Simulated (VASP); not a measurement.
Wanted: the native input for a VASP 6.6.1 run.

| Item | Value |
| --- | --- |
| Task | single point |
| Functional | r2SCAN |
| Potentials or basis | VASP PAW PBE potentials, release 64 (Al, As, In_d) |
| Cutoff | 520 eV |
| k mesh | 6 × 6 × 4 |
| Occupations | gaussian, width 0.01 eV |
| Spin | no spin polarisation |
| Dipole correction | no |
| Further INCAR settings | ALGO = Normal; EDIFF = 1e-06; NBANDS = 21 |

Crystal: AlInAs2.

```
CELL_PARAMETERS angstrom
4.16079 0.00000 0.00000
0.00000 4.16079 0.00000
0.00000 0.00000 5.55188
ATOMIC_POSITIONS crystal
Al 0.00000 0.00000 0.00000
As 0.00000 0.50000 0.22639
As 0.50000 0.00000 0.77361
In 0.50000 0.50000 0.50000
```

This cell differs from its parent crystal: uniaxial z strain -5.7%.

The input as run:

POSCAR

```
AlInAs2
1.0
    4.1607941859      0.0000000000      0.0000000000
    0.0000000000      4.1607941859      0.0000000000
    0.0000000000      0.0000000000      5.5518776411
Al As In
1 2 1
Direct
    0.0000000000      0.0000000000      0.0000000000
    0.0000000000      0.5000000000      0.2263886985
    0.5000000000      0.0000000000      0.7736113015
    0.5000000000      0.5000000000      0.5000000000
```

INCAR.step1

```
SYSTEM = AlInAs2
PREC = Accurate
ENCUT = 520
ISMEAR = 0
SIGMA = 0.01
LREAL = .False.
LASPH = .True.
NELM = 100
NBANDS = 21
GGA = PE
ALGO = Normal
EDIFF = 1E-4
LWAVE = .True.
LCHARG = .False.
```

INCAR.step2

```
SYSTEM = AlInAs2
PREC = Accurate
ENCUT = 520
EDIFF = 1E-6
ISMEAR = 0
SIGMA = 0.01
LREAL = .False.
LASPH = .True.
NELM = 100
ALGO = Normal
ISIF = 2
LWAVE = .False.
LCHARG = .False.
METAGGA = R2SCAN
LMIXTAU = .True.
NBANDS = 21
ISTART = 1
```

KPOINTS

```
Automatic mesh
0
Gamma
  6 6 4
  0 0 0
```

Potentials or basis: VASP PAW PBE potentials, release 64 (Al, As, In_d).

Launch:

```sh
$ cat potpaw_PBE.64/Al/POTCAR potpaw_PBE.64/As/POTCAR potpaw_PBE.64/In_d/POTCAR > POTCAR
$ cp INCAR.step1 INCAR
$ mpirun -np 1 vasp_std > vasp.out
$ cp INCAR.step2 INCAR
$ mpirun -np 1 vasp_std > vasp.out
```

It gave:

```yaml
Pressure: 4.3 GPa
Largest_force: 0.010 eV/Å
Band_gap_on_the_k_mesh: 1.66 eV
```

Caveat: the cell differs from its parent crystal (uniaxial z strain -5.7%); the cell stands under pressure; the PAW data sets were made with another functional, which shifts forces and pressure a little; spin-orbit coupling is left out, which moves the levels of the heavy elements.

Wall time 85 s on 1 thread of Intel(R) Xeon(R) 6975P-C (Granite Rapids), on a shared host, peak memory 0.24 GiB.
